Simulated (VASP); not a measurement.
Bi2S2O, 10 atoms in the cell. It takes space group P4/nmm (No. 129, tetragonal). Conventional cell: a = 3.972 Å, b = 3.972 Å, c = 14.415 Å, α = 90.00°, β = 90.00°, γ = 90.00°. Bi (site symmetry 4mm) has 5 S at 2.53 to 2.85 Å within 3.3 Å. Bi (site symmetry 4mm) has 4 O at 2.35 Å and 4 S at 3.14 Å within 3.2 Å. Within 3.7 Å of S (site symmetry 4mm) lie 5 Bi at 2.85 to 3.56 Å. Within 3.4 Å of S (site symmetry 4mm) lie 5 Bi at 2.53 to 3.14 Å and 4 O at 3.32 Å. Within 3.1 Å of O (site symmetry -4m2) lie 4 Bi at 2.35 Å and 4 O at 2.81 Å. 

```yaml
Program: VASP 6.6.1
Task: single point
Functional: PBEsol
Potentials_or_basis: VASP PAW PBE potentials, release 64 (Bi_d, S, O)
Cutoff: 520 eV
k_mesh: 8 × 8 × 2
Occupations: gaussian, width 0.02 eV
Spin: no spin polarisation
Dipole_correction: no
Further_INCAR_settings: ALGO = Normal; EDIFF = 1e-06; NBANDS = 59
```

Potentials or basis: VASP PAW PBE potentials, release 64 (Bi_d, S, O).

Launch:

```console
$ cat potpaw_PBE.64/Bi_d/POTCAR potpaw_PBE.64/S/POTCAR potpaw_PBE.64/O/POTCAR > POTCAR
$ mpirun -np 1 vasp_std > vasp.out
```

Hardware: 1 thread of Intel Xeon 8481C (shared host).

Task: Estimate the wall time of this run.

Result: It took 7.8 min on 1 thread of Intel Xeon 8481C, with other jobs on the host, peak memory 0.48 GiB. Counts: scf iterations 14, k points 30.
